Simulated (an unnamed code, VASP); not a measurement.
## SiRu: VASP beside the unnamed code

The input INCAR:

```
SYSTEM = SiRu
PREC = Accurate
ENCUT = 500
EDIFF = 1E-6
ISMEAR = -1
SIGMA = 0.03
LREAL = .False.
LASPH = .True.
NELM = 120
ALGO = Normal
ISIF = 2
LWAVE = .False.
LCHARG = .False.
GGA = PE
NBANDS = 16
GGA_COMPAT = .False.
```

Contents of KPOINTS:

```
Automatic mesh
0
Gamma
  5 5 5
  0 0 0
```

Contents of POSCAR:

```
SiRu
1.0
    2.9161240700      0.0000000000      0.0000000000
    0.0000000000      2.9161240700      0.0000000000
    0.0000000000      0.0000000000      2.9161240700
Ru Si
1 1
Direct
    0.0000000000      0.0000000000      0.0000000000
    0.5000000000      0.5000000000      0.5000000000
```

Contents of input.yaml:

```yaml
crystal:
  lattice:
    - [2.91612407, 0.0, 0.0]
    - [0.0, 2.91612407, 0.0]
    - [0.0, 0.0, 2.91612407]
  atoms:
    - { symbol: Ru, position: [0.0, 0.0, 0.0] }
    - { symbol: Si, position: [0.5, 0.5, 0.5] }
kpoints:
  mp_grid: { grid: [5, 5, 5] }
scf:
  occupations: { method: fermi_dirac, width: 0.03 }
hamiltonian:
  xc: pbe
  pseudopotentials: { kind: all_electron, lapw: { basis_error: 0.002 } }
output:
  forces: true
  stress: true
  eigenvalues: true
```

Alike in both runs: task single point; functional PBE; k mesh 5 × 5 × 5; occupations fermi-dirac, width 0.03 eV; no spin polarisation.

|  | VASP | unnamed code |
| --- | --- | --- |
| version | VASP 6.6.1 | unnamed code |
| potentials or method | VASP PAW PBE potentials, release 64 (Ru_pv, Si), cutoff 500 eV | all-electron LAPW, scalar-relativistic |

|  | VASP | unnamed code | unnamed code less VASP |
| --- | --- | --- | --- |
| gap on the k mesh at the Fermi level (eV) | 0.64 | 0.64 | +0.001 |
| least direct gap on the mesh (eV) | 0.64 | 0.64 | +0.001 |
| pressure (GPa) | 5.3 | 5.3 | -0.02 |

The unnamed code ran all-electron here, and VASP with PAW potentials.

The k mesh is coarse, so the values compare programs but aren't converged.

How long it took:

|  | VASP | unnamed code |
| --- | --- | --- |
| wall time | not given | 4.2 s |
| run on | 1 core | 1 thread |
| processor | AMD EPYC 9R45 (Zen 5) | Intel Xeon Platinum 8259CL (Skylake/Cascade Lake) |
| launch command | `mpirun -np 1 vasp_std > vasp.out` | `dft run input.yaml --threads 1 --pin off --max-ram 3072MiB --backend cpu --events-out ev --progress --plain --runs-dir out` |

Each time is that of a single run on a shared host, so it is rough. A time includes anything else that the run computed. The unnamed code was a development build.
